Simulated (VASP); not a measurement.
# MnSiTe4Pt2 (I-42m) in VASP: single point with PBE

Aim: the single point of MnSiTe4Pt2 with PBE.

All numbers are computed with VASP 6.6.1; they aren't measurements. Logs are shortened: lines on timing, memory, paths and dates and some standing lists are left out, and cuts for length are marked.

### Step 1. The cell of the first run

Symmetry: I-42m, No. 121, tetragonal system. Conventional cell: a = 7.920 Å, b = 7.920 Å, c = 6.566 Å, α = 90.00°, β = 90.00°, γ = 90.00°. Within 4.3 Å of Pt (site symmetry 222) lie 2 Pt at 3.28 Å and 8 Te at 3.30 to 3.42 Å and 2 Mn at 3.96 Å and 2 Si at 3.96 Å. Mn (site symmetry -42m) has 4 Te at 2.62 Å and 2 Si at 3.28 Å within 3.5 Å. Within 3.3 Å of Si (site symmetry -42m) lie 4 Te at 2.46 Å and 2 Mn at 3.28 Å. Within 3.5 Å of Te (site symmetry m) lie 1 Si at 2.46 Å and 1 Mn at 2.62 Å and 4 Pt at 3.30 to 3.42 Å.

### Step 2. Single point, PBE

The input, INCAR:

```
PREC     = Accurate       # precision mode
ENCUT    = 520            # plane-wave cutoff, eV
EDIFF    = 1E-6           # SCF threshold, eV
ISMEAR   = -1             # smearing method
SIGMA    = 0.1            # smearing width, eV
LREAL    = F              # projectors in reciprocal space
LASPH    = T              # aspherical terms in the spheres
NELM     = 100            # most SCF steps
ALGO     = Normal         # electronic algorithm
ISIF     = 2              # what is computed and relaxed
LWAVE    = F              # write WAVECAR
LCHARG   = T              # write CHGCAR
GGA      = PE             # functional
LELF     = T              # ELF
LVHAR    = T            
NBANDS   = 40             # bands
```

The input, KPOINTS:

```
regular mesh
0
Gamma
  7 7 7
```

The input, POSCAR:

```
MnSiTe4Pt2
1.0
   -3.9597980000      3.9597980000      3.2827810000
    3.9597980000     -3.9597980000      3.2827810000
    3.9597980000      3.9597980000     -3.2827810000
Pt Mn Si Te
2 1 1 4
Direct
    0.5000000000      0.0000000000      0.5000000000
    0.0000000000      0.5000000000      0.5000000000
    0.5000000000      0.5000000000      0.0000000000
    0.0000000000      0.0000000000      0.0000000000
    0.4044800000      0.4044800000      0.3457600000
    0.5955200000      0.9412800000      0.0000000000
    0.0587200000      0.0587200000      0.6542400000
    0.9412800000      0.5955200000      0.0000000000
```

Potentials or basis: VASP PAW PBE potentials, release 64 (Pt, Mn_pv, Si, Te).

On the command line:

```console
cat potpaw_PBE.64/Pt/POTCAR potpaw_PBE.64/Mn_pv/POTCAR potpaw_PBE.64/Si/POTCAR potpaw_PBE.64/Te/POTCAR > POTCAR
mpirun -np 1 vasp_std > vasp.out
```

OUTCAR:

```text
PREC = Accurate
   ENCUT = 520
   EDIFF = 1E-6
   ISMEAR = -1
   LREAL = F
   LASPH = T
   NELM = 100
   ISIF = 2
   GGA = PE

 ion  position               nearest neighbor table
   1  0.500  0.000  0.500-   2 3.28   2 3.28   5 3.30   6 3.30   8 3.30   7 3.30   6 3.42   5 3.42
                             8 3.42   7 3.42
   2  0.000  0.500  0.500-   1 3.28   1 3.28   5 3.30   8 3.30   6 3.30   7 3.30   8 3.42   7 3.42
                             5 3.42   6 3.42
   3  0.500  0.500  0.000-   5 2.62   6 2.62   7 2.62   8 2.62
   4  0.000  0.000  0.000-   5 2.46   6 2.46   7 2.46   8 2.46
   5  0.404  0.404  0.346-   4 2.46   3 2.62   1 3.30   2 3.30   2 3.42   1 3.42
   6  0.596  0.941  0.000-   4 2.46   3 2.62   2 3.30   1 3.30   1 3.42   2 3.42
   7  0.059  0.059  0.654-   4 2.46   3 2.62   2 3.30   1 3.30   1 3.42   2 3.42
   8  0.941  0.596  0.000-   4 2.46   3 2.62   1 3.30   2 3.30   2 3.42   1 3.42

  LATTYP: Found a body centered tetragonal cell.
 ALAT       =     7.9195960000
 C/A-ratio  =     0.8290273898

  Lattice vectors:

 A1 = (  -3.9597980000,   3.9597980000,   3.2827810000)
 A2 = (   3.9597980000,  -3.9597980000,   3.2827810000)
 A3 = (   3.9597980000,   3.9597980000,  -3.2827810000)

Analysis of symmetry for initial positions (statically):
=====================================================================
 Subroutine PRICEL returns:
 Original cell was already a primitive cell.

 Routine SETGRP: Setting up the symmetry group for a
 body centered tetragonal supercell.

 Subroutine GETGRP returns: Found  8 space group operations
 (whereof  8 operations were pure point group operations)
 out of a pool of 16 trial point group operations.

The static configuration has the point symmetry D_2d.

Analysis of symmetry for dynamics (positions and initial velocities):
=====================================================================
 Subroutine PRICEL returns:
 Original cell was already a primitive cell.

 Routine SETGRP: Setting up the symmetry group for a
 body centered tetragonal supercell.

 Subroutine GETGRP returns: Found  8 space group operations
 (whereof  8 operations were pure point group operations)
 out of a pool of 16 trial point group operations.

The dynamic configuration has the point symmetry D_2d.

 Subroutine INISYM returns: Found  8 space group operations
 (whereof  8 operations are pure point group operations),
 and found     1 'primitive' translations

----------------------------------------------------------------------------------------

                                     Primitive cell

  volume of cell :     205.8960

  direct lattice vectors                    reciprocal lattice vectors
    -3.959798000  3.959798000  3.282781000     0.000000000  0.126269067  0.152309886
     3.959798000 -3.959798000  3.282781000     0.126269067  0.000000000  0.152309886
     3.959798000  3.959798000 -3.282781000     0.126269067  0.126269067  0.000000000

  length of vectors
     6.491275028  6.491275028  6.491275028     0.197843824  0.197843824  0.178571427

  position of ions in fractional coordinates (direct lattice)
     0.500000000  0.000000000  0.500000000
     0.000000000  0.500000000  0.500000000
     0.500000000  0.500000000  0.000000000
     0.000000000  0.000000000  0.000000000
     0.404480000  0.404480000  0.345760000
     0.595520000  0.941280000  0.000000000
     0.058720000  0.058720000  0.654240000
     0.941280000  0.595520000  0.000000000

  ion indices of the primitive-cell ions
   primitive index   ion index
                 1           1
                 2           2
                 3           3
                 4           4
                 5           5
                 6           6
                 7           7
                 8           8

----------------------------------------------------------------------------------------

 KPOINTS: regular mesh

Automatic generation of k-mesh.
 Grid dimensions read from file:
 generate k-points for:    7    7    7

 Generating k-lattice:

  Cartesian coordinates                     Fractional coordinates (reciprocal lattice)
     0.000000000  0.018038438  0.021758555     0.142857143  0.000000000  0.000000000
     0.018038438  0.000000000  0.021758555     0.000000000  0.142857143  0.000000000
     0.018038438  0.018038438  0.000000000     0.000000000  0.000000000  0.142857143

  Length of vectors
     0.028263403  0.028263403  0.025510204

  Shift w.r.t. Gamma in fractional coordinates (k-lattice)
     0.000000000  0.000000000  0.000000000

 Subroutine IBZKPT returns following result:
 ===========================================

 Found     40 irreducible k-points:

 Following reciprocal coordinates:
            Coordinates               Weight
  0.000000  0.000000  0.000000      1.000000
  0.142857  0.000000  0.000000      8.000000
  0.285714  0.000000  0.000000      8.000000
  0.428571  0.000000  0.000000      8.000000
  0.142857  0.142857  0.000000      8.000000
  0.285714  0.142857  0.000000     16.000000
[... 16 lines left out ...]
 -0.142857  0.285714  0.142857      8.000000
 -0.428571  0.428571  0.142857      8.000000
 [... further k-points ...]
   k-points           NKPTS =     40   k-points in BZ     NKDIM =     40   number of bands    NBANDS=     40
   number of dos      NEDOS =    301   number of ions     NIONS =      8
   total plane-waves  NPLWV = 110592
   dimension x,y,z NGX =    48 NGY =   48 NGZ =   48
   dimension x,y,z NGXF=    96 NGYF=   96 NGZF=   96
   ions per type =               2   1   1   4
   NGX,Y,Z   is equivalent  to a cutoff of  12.29, 12.29, 12.29 a.u.
   NGXF,Y,Z  is equivalent  to a cutoff of  24.59, 24.59, 24.59 a.u.
 SYSTEM =  unknown system
   PREC   = accura    normal or accurate (medium, high low for compatibility)
   ISTART =      0    job   : 0-new  1-cont  2-samecut
   ICHARG =      2    charge: 1-file 2-atom 10-const
   ISPIN  =      1    spin polarized calculation?
   LNONCOLLINEAR =      F non collinear calculations
   LSORBIT =      F    spin-orbit coupling
   LASPH  =      T    aspherical Exc in radial PAW
   ENCUT  =  520.0 eV  38.22 Ry    6.18 a.u.  12.07 12.07 12.07*2*pi/ulx,y,z
   NELM   =    100;   NELMIN=  2; NELMDL= -5     # of ELM steps
   EDIFF  = 0.1E-05   stopping-criterion for ELM
   LREAL  =      F    real-space projection
   EDIFFG = 0.1E-04   stopping-criterion for IOM
   NSW    =      0    number of steps for IOM
   IBRION =     -1    ionic relax: 0-MD 1-quasi-New 2-CG
   NFREE  =      0    steps in history (QN), initial steepest desc. (CG)
   ISIF   =      2    stress and relaxation
   ISYM   =      2    0-nonsym 1-usesym 2-fastsym
   POTIM  = 0.5000    time-step for ionic-motion
   TEBEG  =    0.0;   TEEND  =   0.0 temperature during run
   PSTRESS=    0.0 pullay stress
   NELECT =      61.0000    total number of electrons
   NUPDOWN=      -1.0000    fix difference up-down
   EMIN   =  10.00;   EMAX   =-10.00  energy-range for DOS
   EFERMI =   0.00;   METHOD = LEGACY
   ISMEAR =    -1;   SIGMA  =   0.10  broadening in eV -4-tet -1-fermi 0-gaus
   EFERMI_NEDOS =   21; number of points for ismear=-14 and -15
   IALGO  =     38    algorithm
   IMIX   =      4    mixing-type and parameters
     AMIX     =   0.40;   BMIX     =  1.00
     AMIX_MAG =   1.60;   BMIX_MAG =  1.00
  volume/ion in A,a.u.               =      25.74       173.68
  Fermi-wavevector in a.u.,A,eV,Ry     =   1.091362  2.062375 16.205502  1.191071
  Thomas-Fermi vector in A             =   2.227606
   LORBIT       =      0    0 simple, 1 ext, 2 COOP (PROOUT), +10 PAW based schemes
   GGA     = PE    functional components
   LHFCALC =     F    Hartree Fock is set to
   AEXX    =    0.0000 exact exchange contribution
   IVDW    =     0    specifies the selected vdW correction
   LEPSILON=     F    determine dielectric tensor
   LRPA    =     F    only Hartree local field effects (RPA)
 non-spin polarized calculation
  energy-cutoff  :      520.00
  volume of cell :      205.90
 maximum number of plane-waves:      5572
   NGX = 25   NGY = 25   NGZ = 25

 number of electron      61.0000014 magnetization

 Free energy of the ion-electron system (eV)
  ---------------------------------------------------
  ext. energy  EPLUGINS =         0.00000000
  ---------------------------------------------------
  free energy    TOTEN  =       -34.37910232 eV

  energy without entropy =      -34.10314938  energy(sigma->0) =      -34.24112585

 E-fermi :   6.4469     XC(G=0): -10.0170

 val. band max:        6.4458766325   @ k =  -0.1429   0.4286   0.1429
 cond. band min:       6.4492481278   @ k =  -0.2857   0.2857   0.2857
 fundamental gap:      0.0033714953
 Fermi energy:         6.4469373373

 k-point     1 :       0.0000    0.0000    0.0000
  band No.  band energies     occupation
      1     -41.1976      2.00000
      2     -41.1976      2.00000
      3     -41.1854      2.00000
      4      -6.9158      2.00000
      5      -5.0914      2.00000
      6      -4.6590      2.00000
[... 32 lines left out ...]
     39       9.8684      0.00000
     40      10.8695      0.00000

 k-point     2 :       0.1429    0.0000    0.0000
  band No.  band energies     occupation
      1     -41.1976      2.00000
      2     -41.1976      2.00000
      3     -41.1854      2.00000
      4      -6.8461      2.00000
      5      -5.1262      2.00000
      6      -4.7232      2.00000
[... 32 lines left out ...]
     39       9.8993      0.00000
     40      10.6915      0.00000

 k-point     3 :       0.2857    0.0000    0.0000
  band No.  band energies     occupation
      1     -41.1976      2.00000
      2     -41.1976      2.00000
      3     -41.1854      2.00000
      4      -6.6584      2.00000
      5      -5.2324      2.00000
      6      -4.8808      2.00000
[... 32 lines left out ...]
     39       9.8367      0.00000
     40      10.5009      0.00000

 k-point     4 :       0.4286    0.0000    0.0000
  band No.  band energies     occupation
      1     -41.1976      2.00000
      2     -41.1976      2.00000
      3     -41.1854      2.00000
      4      -6.4496      2.00000
      5      -5.4030      2.00000
      6      -4.9757      2.00000
[... 32 lines left out ...]
     39       9.9245      0.00000
     40      10.3616      0.00000
[... 772 lines left out ...]
     39       9.6813      0.00000
     40      10.2799      0.00000

 k-point    23 :      -0.1429    0.2857    0.1429
  band No.  band energies     occupation
      1     -41.1976      2.00000
      2     -41.1976      2.00000
      3     -41.1854      2.00000
      4      -6.6560      2.00000
      5      -5.1972      2.00000
      6      -4.9131      2.00000
[... 32 lines left out ...]
     39       9.8982      0.00000
     40      10.0662      0.00000

 k-point    24 :      -0.4286    0.4286    0.1429
  band No.  band energies     occupation
      1     -41.1976      2.00000
      2     -41.1976      2.00000
      3     -41.1854      2.00000
      4      -6.5357      2.00000
      5      -5.3470      2.00000
      6      -5.0443      2.00000
[... 32 lines left out ...]
     39       9.9848      0.00000
     40      10.3916      0.00000

 [... further k-points ...]
[... 5 lines left out ...]
  --------------------------------------------------------------------------------------
  -------------------------------------------------------------------------------------
  Total       -5.5276480     -5.5276480     -7.4658923      0.0000000      0.0000000      0.0000000
  in kB      -43.0133230    -43.0133230    -58.0957465      0.0000000      0.0000000      0.0000000
  external PRESSURE =     -48.0407975 kB  Pullay stress =       0.0000000 kB

 VOLUME and BASIS-vectors are now :
 -----------------------------------------------------------------------------
  energy-cutoff  :      520.00
  volume of cell :      205.90
      direct lattice vectors                 reciprocal lattice vectors
    -3.959798000  3.959798000  3.282781000     0.000000000  0.126269067  0.152309886
     3.959798000 -3.959798000  3.282781000     0.126269067  0.000000000  0.152309886
     3.959798000  3.959798000 -3.282781000     0.126269067  0.126269067  0.000000000

 POSITION                                       TOTAL-FORCE (eV/Angst)
 -----------------------------------------------------------------------------------
      0.00000      3.95980      0.00000        -0.000000     -0.000000      0.000000
      3.95980      0.00000      0.00000        -0.000000     -0.000000      0.000000
      0.00000      0.00000      3.28278        -0.000000     -0.000000      0.000000
      0.00000      0.00000      0.00000        -0.000000     -0.000000     -0.000000
      1.36914      1.36914      1.52058         0.526742      0.526742      0.994676
      1.36914     -1.36914      5.04498         0.526742     -0.526742     -0.994676
      2.59066      2.59066     -1.76220        -0.526742     -0.526742      0.994676
     -1.36914      1.36914      5.04498        -0.526742      0.526742     -0.994676
 -----------------------------------------------------------------------------------
    total drift:                                0.000003      0.000003      0.000003

  FREE ENERGIE OF THE ION-ELECTRON SYSTEM (eV)
  ---------------------------------------------------
  free  energy   TOTEN  =       -34.3791023180 eV

  energy  without entropy=      -34.1031493753  energy(sigma->0) =      -34.24112585
```

Run time: 11 min. Hardware: 1 thread of Intel Xeon 8259CL, shared host; peak memory 0.55 GiB.

Results:

```yaml
Free_energy: -34.3791 eV
Pressure: -4.8 GPa
Largest_force: 1.243 eV/Å
Band_gap_on_the_k_mesh: zero (an odd number of electrons rules out a gap without spin polarisation)
```

Forces in eV/Å, atoms in the order of the input:
```
Pt   0.000  0.000  0.000
Pt   0.000  0.000  0.000
Mn   0.000  0.000  0.000
Si   0.000  0.000  0.000
Te   0.527  0.527  0.995
Te   0.527 -0.527 -0.995
Te  -0.527 -0.527  0.995
Te  -0.527  0.527 -0.995
```

Stress tensor (GPa, compression positive):
```
-4.30  0.00  0.00
 0.00 -4.30  0.00
 0.00  0.00 -5.81
```

Levels at points of the mesh, in eV from the Fermi level:
| k point | band 26 | band 27 | band 28 | band 29 | band 30 | band 31 | band 32 | band 33 | band 34 | band 35 |
| --- | --- | --- | --- | --- | --- | --- | --- | --- | --- | --- |
| (0.00, 0.00, 0.00) | -1.04 | -1.04 | -1.00 | -0.42 | -0.34 | -0.30 | 0.11 | 0.11 | 0.45 | 0.56 |

Caveat: the cell stands under tension; spin-orbit coupling is left out, which moves the levels of the heavy elements; the run has no spin polarisation; semilocal functionals often make such compounds metallic where correlation or magnetic order opens a gap, which also shifts bond lengths; forces of over 1 eV/Å act on the atoms, so gaps and moduli don't describe the material at rest.
